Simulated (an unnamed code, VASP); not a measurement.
# Two plane-wave programs on AlCd2

```
CELL_PARAMETERS angstrom
0.00000 4.11377 4.11377
4.11377 0.00000 4.11377
4.11377 4.11377 0.00000
ATOMIC_POSITIONS crystal
Al 0.00000 0.00000 0.00000
Al 0.25000 0.25000 0.25000
Cd 0.62500 0.62500 0.62500
Cd 0.12500 0.62500 0.62500
Cd 0.62500 0.62500 0.12500
Cd 0.62500 0.12500 0.62500
```

Alike in both runs: functional PBE; k mesh 4 × 4 × 4; occupations gaussian, width 0.1 eV; no spin polarisation.

The unnamed code relaxed the structure, and its values are those at the end. VASP's run is a single point on that final structure, the one shown.

|  | VASP | unnamed code |
| --- | --- | --- |
| version | VASP 6.6.1 | unnamed code |
| potentials or method | VASP PAW PBE potentials, release 64 (Al, Cd) | scalar-relativistic, plane waves, PAW |
| plane-wave cutoff (eV) | 520 | 420 |
| valence electrons in the cell | 54 | 86 |

|  | VASP | unnamed code | unnamed code less VASP |
| --- | --- | --- | --- |
| gap on the k mesh at the Fermi level (eV) | none | none | - |
| pressure (GPa) | 0.5 | 0.2 | -0.24 |

A gap of «none» marks a metal or a gap that the smearing closes. VASP's potentials hold 54 valence electrons a cell and the unnamed code's 86, so a difference there can come from the potentials and not from the codes.

Run times:

|  | unnamed code | VASP |
| --- | --- | --- |
| wall time | 13 s | not given |
| run on | 1 thread | 1 core |
| processor | AMD EPYC 7R43 (Zen 3) | AMD EPYC 9R45 (Zen 5) |
| launch command | `dft run input.yaml --threads 1 --pin off --max-ram 2560MiB --backend cpu --events-out ev --progress --plain --runs-dir out` | `mpirun -np 1 vasp_std > vasp.out` |

Each run was timed once on a shared host, so it is rough. The unnamed code's time covers its whole relaxation, of 3 steps. The unnamed code was a development build.
